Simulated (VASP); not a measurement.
# TaHO2 (P-6m2) in VASP: notebook

Runs on TaHO2. Level: PBE. Tasks: single point.

Program: VASP 6.6.1. These are calculated values, not measurements. Logs are shortened: lines on timing, memory, paths and dates and some standing lists are left out, and cuts for length are marked.

### 1 The cell of the first run

Symmetry: P-6m2, No. 187, hexagonal system. The conventional cell has a = 2.944 Å, b = 2.944 Å, c = 5.601 Å, α = 90.00°, β = 90.00°, γ = 120.00°. Ta (site symmetry -6m2) has 6 O at 2.10 Å within 2.8 Å. Within 3.1 Å of H (site symmetry -6m2) lie 6 O at 2.31 Å and 6 H at 2.94 Å. O (site symmetry 3m) has 3 Ta at 2.10 Å and 3 H at 2.31 Å and 1 O at 2.46 Å within 2.8 Å.

### 2 Single point, PBE

File INCAR:

```
PREC = Accurate ; ENCUT = 700
EDIFF = 1E-6 ; ISMEAR = 0
SIGMA = 0.1 ; LREAL = False
LASPH = True ; NELM = 120
ALGO = Normal ; ISIF = 2
LWAVE = False ; LCHARG = False
GGA = PE ; NBANDS = 21
GGA_COMPAT = False
```

File KPOINTS:

```
regular mesh
0
Gamma
  18 18 8
```

File POSCAR:

```
TaHO2
1.0
    2.9435944892      0.0000000000      0.0000000000
   -1.4717972446      2.5492276061      0.0000000000
    0.0000000000      0.0000000000      5.6014139300
Ta H O
1 1 2
Direct
    0.3333333333      0.6666666667      0.0000000000
    0.6666666667      0.3333333333      0.5000000000
    0.0000000000      0.0000000000      0.2200290052
    0.0000000000      0.0000000000      0.7799709948
```

Potentials or basis: VASP PAW PBE potentials, release 64 (Ta_sv_GW, H, O).

Command:

```
cat potpaw_PBE.64/Ta_sv_GW/POTCAR potpaw_PBE.64/H/POTCAR potpaw_PBE.64/O/POTCAR > POTCAR
mpirun -np 1 vasp_std > vasp.out
```

OUTCAR:

```text
PREC = Accurate
   ENCUT = 700
   EDIFF = 1E-6
   ISMEAR = 0
   LREAL = False
   LASPH = True
   NELM = 120
   ISIF = 2
   GGA = PE

 ion  position               nearest neighbor table
   1  0.333  0.667  0.000-   3 2.10   4 2.10   3 2.10   4 2.10   3 2.10   4 2.10
   2  0.667  0.333  0.500-
   3  0.000  0.000  0.220-   1 2.10   1 2.10   1 2.10
   4  0.000  0.000  0.780-   1 2.10   1 2.10   1 2.10

  LATTYP: Found a hexagonal cell.
 ALAT       =     2.9435944892
 C/A-ratio  =     1.9029162986

  Lattice vectors:

 A1 = (   2.9435944892,   0.0000000000,   0.0000000000)
 A2 = (  -1.4717972446,   2.5492276061,   0.0000000000)
 A3 = (   0.0000000000,   0.0000000000,   5.6014139300)

Analysis of symmetry for initial positions (statically):
=====================================================================
 Subroutine PRICEL returns:
 Original cell was already a primitive cell.

 Routine SETGRP: Setting up the symmetry group for a
 hexagonal supercell.

 Subroutine GETGRP returns: Found 12 space group operations
 (whereof 12 operations were pure point group operations)
 out of a pool of 24 trial point group operations.

The static configuration has the point symmetry D_3h.

Analysis of symmetry for dynamics (positions and initial velocities):
=====================================================================
 Subroutine PRICEL returns:
 Original cell was already a primitive cell.

 Routine SETGRP: Setting up the symmetry group for a
 hexagonal supercell.

 Subroutine GETGRP returns: Found 12 space group operations
 (whereof 12 operations were pure point group operations)
 out of a pool of 24 trial point group operations.

The dynamic configuration has the point symmetry D_3h.

 Subroutine INISYM returns: Found 12 space group operations
 (whereof 12 operations are pure point group operations),
 and found     1 'primitive' translations

----------------------------------------------------------------------------------------

                                     Primitive cell

  volume of cell :      42.0324

  direct lattice vectors                    reciprocal lattice vectors
     2.943594489  0.000000000  0.000000000     0.339720707  0.196137841  0.000000000
    -1.471797245  2.549227606  0.000000000     0.000000000  0.392275683  0.000000000
     0.000000000  0.000000000  5.601413930     0.000000000  0.000000000  0.178526353

  length of vectors
     2.943594489  2.943594489  5.601413930     0.392275683  0.392275683  0.178526353

  position of ions in fractional coordinates (direct lattice)
     0.333333333  0.666666667  0.000000000
     0.666666667  0.333333333  0.500000000
     0.000000000  0.000000000  0.220029005
     0.000000000  0.000000000  0.779970995

  ion indices of the primitive-cell ions
   primitive index   ion index
                 1           1
                 2           2
                 3           3
                 4           4

----------------------------------------------------------------------------------------

 KPOINTS: regular mesh

Automatic generation of k-mesh.
 Grid dimensions read from file:
 generate k-points for:   18   18    8

 Generating k-lattice:

  Cartesian coordinates                     Fractional coordinates (reciprocal lattice)
     0.018873373  0.010896547  0.000000000     0.055555556  0.000000000  0.000000000
     0.000000000  0.021793093  0.000000000     0.000000000  0.055555556  0.000000000
     0.000000000  0.000000000  0.022315794     0.000000000  0.000000000  0.125000000

  Length of vectors
     0.021793093  0.021793093  0.022315794

  Shift w.r.t. Gamma in fractional coordinates (k-lattice)
     0.000000000  0.000000000  0.000000000

 Subroutine IBZKPT returns following result:
 ===========================================

 Found    185 irreducible k-points:

 Following reciprocal coordinates:
            Coordinates               Weight
  0.000000  0.000000  0.000000      1.000000
  0.055556  0.000000  0.000000      6.000000
  0.111111  0.000000  0.000000      6.000000
  0.166667  0.000000  0.000000      6.000000
  0.222222  0.000000  0.000000      6.000000
  0.277778  0.000000  0.000000      6.000000
[... 16 lines left out ...]
  0.333333  0.111111  0.000000     12.000000
  0.388889  0.111111  0.000000     12.000000
 [... further k-points ...]
   k-points           NKPTS =    185   k-points in BZ     NKDIM =    185   number of bands    NBANDS=     21
   number of dos      NEDOS =    301   number of ions     NIONS =      4
   total plane-waves  NPLWV =  37632
   dimension x,y,z NGX =    28 NGY =   28 NGZ =   48
   dimension x,y,z NGXF=    56 NGYF=   56 NGZF=   96
   ions per type =               1   1   2
   NGX,Y,Z   is equivalent  to a cutoff of  15.81, 15.81, 14.25 a.u.
   NGXF,Y,Z  is equivalent  to a cutoff of  31.63, 31.63, 28.49 a.u.
 SYSTEM =  unknown system
   PREC   = accura    normal or accurate (medium, high low for compatibility)
   ISTART =      0    job   : 0-new  1-cont  2-samecut
   ICHARG =      2    charge: 1-file 2-atom 10-const
   ISPIN  =      1    spin polarized calculation?
   LNONCOLLINEAR =      F non collinear calculations
   LSORBIT =      F    spin-orbit coupling
   LASPH  =      T    aspherical Exc in radial PAW
   ENCUT  =  700.0 eV  51.45 Ry    7.17 a.u.   6.35  6.35 12.08*2*pi/ulx,y,z
   NELM   =    120;   NELMIN=  2; NELMDL= -5     # of ELM steps
   EDIFF  = 0.1E-05   stopping-criterion for ELM
   LREAL  =      F    real-space projection
   EDIFFG = 0.1E-04   stopping-criterion for IOM
   NSW    =      0    number of steps for IOM
   IBRION =     -1    ionic relax: 0-MD 1-quasi-New 2-CG
   NFREE  =      0    steps in history (QN), initial steepest desc. (CG)
   ISIF   =      2    stress and relaxation
   ISYM   =      2    0-nonsym 1-usesym 2-fastsym
   POTIM  = 0.5000    time-step for ionic-motion
   TEBEG  =    0.0;   TEEND  =   0.0 temperature during run
   PSTRESS=    0.0 pullay stress
   NELECT =      26.0000    total number of electrons
   NUPDOWN=      -1.0000    fix difference up-down
   EMIN   =  10.00;   EMAX   =-10.00  energy-range for DOS
   EFERMI =   0.00;   METHOD = LEGACY
   ISMEAR =     0;   SIGMA  =   0.10  broadening in eV -4-tet -1-fermi 0-gaus
   EFERMI_NEDOS =   21; number of points for ismear=-14 and -15
   IALGO  =     38    algorithm
   IMIX   =      4    mixing-type and parameters
     AMIX     =   0.40;   BMIX     =  1.00
     AMIX_MAG =   1.60;   BMIX_MAG =  1.00
  volume/ion in A,a.u.               =      10.51        70.91
  Fermi-wavevector in a.u.,A,eV,Ry     =   1.394883  2.635947 26.472846  1.945699
  Thomas-Fermi vector in A             =   2.518389
   LORBIT       =      0    0 simple, 1 ext, 2 COOP (PROOUT), +10 PAW based schemes
   GGA     = PE    functional components
   LHFCALC =     F    Hartree Fock is set to
   AEXX    =    0.0000 exact exchange contribution
   IVDW    =     0    specifies the selected vdW correction
   LEPSILON=     F    determine dielectric tensor
   LRPA    =     F    only Hartree local field effects (RPA)
 non-spin polarized calculation
 Gauss-broadening in eV      SIGMA  =   0.10
  energy-cutoff  :      700.00
  volume of cell :       42.03
 maximum number of plane-waves:      1789
 NGX is ok and might be reduce to    28

 number of electron      26.0000000 magnetization

 Free energy of the ion-electron system (eV)
  ---------------------------------------------------
  ext. energy  EPLUGINS =         0.00000000
  ---------------------------------------------------
  free energy    TOTEN  =       -31.81895486 eV

  energy without entropy =      -31.80952640  energy(sigma->0) =      -31.81424063

 E-fermi :   5.5907     XC(G=0): -11.1162

 val. band max:        5.5771825907   @ k =   0.2222   0.1111   0.0000
 cond. band min:       5.5907665877   @ k =   0.2222   0.1667   0.0000
 fundamental gap:      0.0135839970
 Fermi energy:         5.5907378337

 k-point     1 :       0.0000    0.0000    0.0000
  band No.  band energies     occupation
      1     -62.9506      2.00000
      2     -29.6746      2.00000
      3     -28.9495      2.00000
      4     -28.9495      2.00000
      5     -14.6879      2.00000
      6     -12.8108      2.00000
[... 13 lines left out ...]
     20      14.1110      0.00000
     21      20.8473      0.00000

 k-point     2 :       0.0556    0.0000    0.0000
  band No.  band energies     occupation
      1     -62.9483      2.00000
      2     -29.6670      2.00000
      3     -28.9853      2.00000
      4     -28.9566      2.00000
      5     -14.6438      2.00000
      6     -12.8245      2.00000
[... 13 lines left out ...]
     20      14.3527      0.00000
     21      20.4220      0.00000

 k-point     3 :       0.1111    0.0000    0.0000
  band No.  band energies     occupation
      1     -62.9418      2.00000
      2     -29.6452      2.00000
      3     -29.0870      2.00000
      4     -28.9770      2.00000
      5     -14.5185      2.00000
      6     -12.8642      2.00000
[... 13 lines left out ...]
     20      14.9692      0.00000
     21      19.5815      0.00000
[... 457 lines left out ...]
 k-point    23 :       0.3333    0.1111    0.0000
  band No.  band energies     occupation
      1     -62.8810      2.00000
      2     -29.8927      2.00000
      3     -29.4388      2.00000
      4     -29.2276      2.00000
      5     -13.4507      2.00000
      6     -13.2338      2.00000
[... 13 lines left out ...]
     20      17.1522      0.00000
     21      18.6322      0.00000

 k-point    24 :       0.3889    0.1111    0.0000
  band No.  band energies     occupation
      1     -62.8747      2.00000
      2     -29.9682      2.00000
      3     -29.4173      2.00000
      4     -29.2534      2.00000
      5     -13.3507      2.00000
      6     -13.2717      2.00000
[... 13 lines left out ...]
     20      17.3037      0.00000
     21      18.9078      0.00000

 [... further k-points ...]

------------------------ aborting loop because EDIFF is reached ----------------------------------------

  FORCE on cell =-STRESS in cart. coord.  units (eV):
  Direction    XX          YY          ZZ          XY          YZ          ZX
  --------------------------------------------------------------------------------------
  -------------------------------------------------------------------------------------
  Total        0.0116514      0.0116514     -0.0313777      0.0000000     -0.0000000      0.0000000
  in kB        0.4441225      0.4441225     -1.1960466      0.0000000     -0.0000000      0.0000000
  external PRESSURE =      -0.1026005 kB  Pullay stress =       0.0000000 kB

 VOLUME and BASIS-vectors are now :
 -----------------------------------------------------------------------------
  energy-cutoff  :      700.00
  volume of cell :       42.03
      direct lattice vectors                 reciprocal lattice vectors
     2.943594489  0.000000000  0.000000000     0.339720707  0.196137841  0.000000000
    -1.471797245  2.549227606  0.000000000     0.000000000  0.392275683  0.000000000
     0.000000000  0.000000000  5.601413930     0.000000000  0.000000000  0.178526353

 POSITION                                       TOTAL-FORCE (eV/Angst)
 -----------------------------------------------------------------------------------
     -0.00000      1.69949      0.00000        -0.000000      0.000000      0.000000
      1.47180      0.84974      2.80071         0.000000     -0.000000      0.000000
      0.00000      0.00000      1.23247        -0.000000     -0.000000      0.057413
      0.00000      0.00000      4.36894        -0.000000     -0.000000     -0.057413
 -----------------------------------------------------------------------------------
    total drift:                                0.000000     -0.000000     -0.000000

  FREE ENERGIE OF THE ION-ELECTRON SYSTEM (eV)
  ---------------------------------------------------
  free  energy   TOTEN  =       -31.8189548645 eV

  energy  without entropy=      -31.8095263954  energy(sigma->0) =      -31.81424063
```

Wall time 4.8 min (1 thread of AMD EPYC 9R45 (Zen 5), shared host); peak memory 0.37 GiB.

Results:

* Free energy: -31.8190 eV
* Pressure: 0.0 GPa
* Largest force: 0.057 eV/Å
* Band gap on the k mesh: zero (bands 13 and 14 overlap by 0.77 eV)

Forces on the atoms (eV/Å):
```
Ta   0.000  0.000  0.000
H    0.000  0.000  0.000
O    0.000  0.000  0.057
O    0.000  0.000 -0.057
```

Levels at points of the mesh, in eV from the Fermi level:
```csv
k point,band 9,band 10,band 11,band 12,band 13,band 14,band 15,band 16,band 17,band 18
"(0.00, 0.00, 0.00)",-5.05,-3.93,-3.93,-2.79,-1.69,1.91,3.22,3.22,4.04,4.37
"(0.50, 0.00, 0.00)",-5.63,-5.23,-3.70,-2.88,-0.78,0.53,4.46,4.75,5.47,6.47
"(0.00, 0.00, 0.50)",-5.03,-5.03,-3.96,-3.96,0.59,1.45,3.17,3.26,3.26,4.34
"(0.50, 0.00, 0.50)",-5.27,-5.25,-3.78,-3.64,-0.10,0.54,4.37,4.51,5.49,6.41
```

Caveat: spin-orbit coupling is left out, which moves the levels of the heavy elements.

### 3 Single point, PBE, collinear spin

File INCAR:

```
ALGO     = Normal         # electronic algorithm
EDIFF    = 1E-6           # SCF threshold, eV
ENCUT    = 600            # plane-wave cutoff, eV
GGA      = PE             # functional
GGA_COMPAT= False        
ISIF     = 2              # what is computed and relaxed
ISMEAR   = 0              # smearing method
ISPIN    = 2              # spin polarisation
LASPH    = True           # aspherical terms in the spheres
LCHARG   = False          # write CHGCAR
LMAXMIX  = 4              # l up to which the mixer works
LORBIT   = 11             # projections on sites
LREAL    = False          # projectors in reciprocal space
LWAVE    = False          # write WAVECAR
MAGMOM   = 1 0 0 0        # initial moments
NBANDS   = 24             # bands
NELM     = 200            # most SCF steps
PREC     = Accurate       # precision mode
SIGMA    = 0.1            # smearing width, eV
```

File KPOINTS:

```
k-points
0
Gamma
  6 6 4
```

File POSCAR:

```
TaHO2
1.0
    2.9404304558      0.0000000000      0.0000000000
   -1.4702152279      2.5464874728      0.0000000000
    0.0000000000      0.0000000000      5.6200090400
Ta H O
1 1 2
Direct
    0.3333333333      0.6666666667      0.0000000000
    0.6666666667      0.3333333333      0.5000000000
    0.0000000000      0.0000000000      0.2195824288
    0.0000000000      0.0000000000      0.7804175712
```

Potentials or basis: VASP PAW PBE potentials, release 64 (Ta_pv, H, O).

Command:

```
cat potpaw_PBE.64/Ta_pv/POTCAR potpaw_PBE.64/H/POTCAR potpaw_PBE.64/O/POTCAR > POTCAR
mpirun -np 1 vasp_std > vasp.out
```

OUTCAR:

```text
EDIFF = 1E-6
   ENCUT = 600
   GGA = PE
   ISIF = 2
   ISMEAR = 0
   ISPIN = 2
   LASPH = True
   LORBIT = 11
   LREAL = False
   NELM = 200
   PREC = Accurate

 ion  position               nearest neighbor table
   1  0.333  0.667  0.000-   3 2.10   4 2.10   3 2.10   4 2.10   3 2.10   4 2.10
   2  0.667  0.333  0.500-
   3  0.000  0.000  0.220-   1 2.10   1 2.10   1 2.10
   4  0.000  0.000  0.780-   1 2.10   1 2.10   1 2.10
[... 1360 lines left out ...]
  energy-cutoff  :      600.00
  volume of cell :       42.08
      direct lattice vectors                 reciprocal lattice vectors
     2.940430456  0.000000000  0.000000000     0.340086261  0.196348894  0.000000000
    -1.470215228  2.546487473  0.000000000     0.000000000  0.392697789  0.000000000
     0.000000000  0.000000000  5.620009040     0.000000000  0.000000000  0.177935657

 POSITION                                       TOTAL-FORCE (eV/Angst)
 -----------------------------------------------------------------------------------
     -0.00000      1.69766      0.00000        -0.000000     -0.000000      0.000000
      1.47022      0.84883      2.81000         0.000000     -0.000000      0.000000
      0.00000      0.00000      1.23406         0.000000     -0.000000     -0.407362
      0.00000      0.00000      4.38595        -0.000000      0.000000      0.407362
 -----------------------------------------------------------------------------------
    total drift:                                0.000000     -0.000000     -0.000000

  FREE ENERGIE OF THE ION-ELECTRON SYSTEM (eV)
  ---------------------------------------------------
  free  energy   TOTEN  =       -29.5398548886 eV

  energy  without entropy=      -29.5309084240  energy(sigma->0) =      -29.53538166

 total charge

# of ion       s       p       d       tot
------------------------------------------
    1        0.303   6.278   2.319   8.901
    2        0.350   0.003   0.000   0.352
    3        1.574   3.430   0.000   5.004
    4        1.574   3.430   0.000   5.004
--------------------------------------------------
tot          3.801  13.142   2.319  19.262

 magnetization (x)

# of ion       s       p       d       tot
------------------------------------------
    1        0.001   0.015   0.179   0.194
    2       -0.312  -0.001   0.000  -0.312
    3       -0.008   0.013   0.000   0.005
    4       -0.008   0.013   0.000   0.005
--------------------------------------------------
tot         -0.328   0.041   0.179  -0.109
```

OSZICAR:

```text
N       E                     dE             d eps       ncg     rms          rms(c)
DAV:   1     0.188342113695E+03    0.18834E+03   -0.13814E+04  2016   0.109E+03
DAV:   2    -0.244881119618E+02   -0.21283E+03   -0.20391E+03  2352   0.318E+02
DAV:   3    -0.332859461612E+02   -0.87978E+01   -0.87481E+01  2608   0.617E+01
[... 12 lines left out ...]
DAV:  16    -0.295395522878E+02    0.26711E-03   -0.10564E-03  2216   0.107E-01    0.479E-02
DAV:  17    -0.295398454345E+02   -0.29315E-03   -0.91396E-04  2304   0.910E-02    0.289E-02
DAV:  18    -0.295398515851E+02   -0.61506E-05   -0.11140E-04  2312   0.353E-02    0.123E-02
DAV:  19    -0.295398547188E+02   -0.31337E-05   -0.19137E-05  2200   0.134E-02    0.236E-03
DAV:  20    -0.295398548886E+02   -0.16984E-06   -0.10628E-06  1848   0.440E-03
   1 F= -.29539855E+02 E0= -.29535382E+02  d E =-.894646E-02  mag=    -0.3840
```

Wall time 80 s (1 thread of Intel Xeon 8481C, shared host); peak memory 0.21 GiB.

What came out:

- Free energy: -29.5399 eV
- Pressure: 2.6 GPa
- Largest force: 0.407 eV/Å
- Net moment: -0.38 μB per cell
- Site moments: Ta +0.19; H -0.31; O +0.01 μB
- Valence electrons inside the program's atomic spheres: Ta 8.90; H 0.35; O 5.00

Forces on the atoms (eV/Å):
```
Ta   0.000  0.000  0.000
H    0.000  0.000  0.000
O    0.000  0.000 -0.407
O    0.000  0.000  0.407
```

Stress tensor (GPa, compression positive):
```
3.60 0.00 0.00
0.00 3.60 0.00
0.00 0.00 0.46
```

Levels at points of the mesh, in eV from the Fermi level:
Spin up:
```tsv
k point	band 10	band 11	band 12	band 13	band 14	band 15
(0.00, 0.00, 0.00)	-3.65	-2.46	0.00	2.50	3.28	3.28
(0.50, 0.00, 0.00)	-3.40	-2.57	-0.38	3.67	4.53	4.87
(0.00, 0.00, 0.50)	-3.68	-3.68	1.47	2.95	3.28	3.32
(0.50, 0.00, 0.50)	-3.35	-3.24	-0.13	3.98	4.53	4.58
```
Spin down:
```tsv
k point	band 9	band 10	band 11	band 12	band 13	band 14	band 15	band 16
(0.00, 0.00, 0.00)	-3.63	-3.63	-2.45	-1.93	2.16	3.45	3.45	4.29
(0.50, 0.00, 0.00)	-4.95	-3.38	-2.55	-0.98	0.46	4.75	4.99	5.62
(0.00, 0.00, 0.50)	-4.77	-3.66	-3.66	0.42	1.77	3.48	3.48	3.53
(0.50, 0.00, 0.50)	-4.95	-3.54	-3.33	0.07	0.19	4.61	4.79	5.64
```

Caveat: the k points lie up to 0.41 Å⁻¹ apart; a moment this small can come from the mesh or the smearing; spin-orbit coupling is left out, which moves the levels of the heavy elements.

The gap in the log of VASP goes by the Fermi energy; the results here count the filled bands.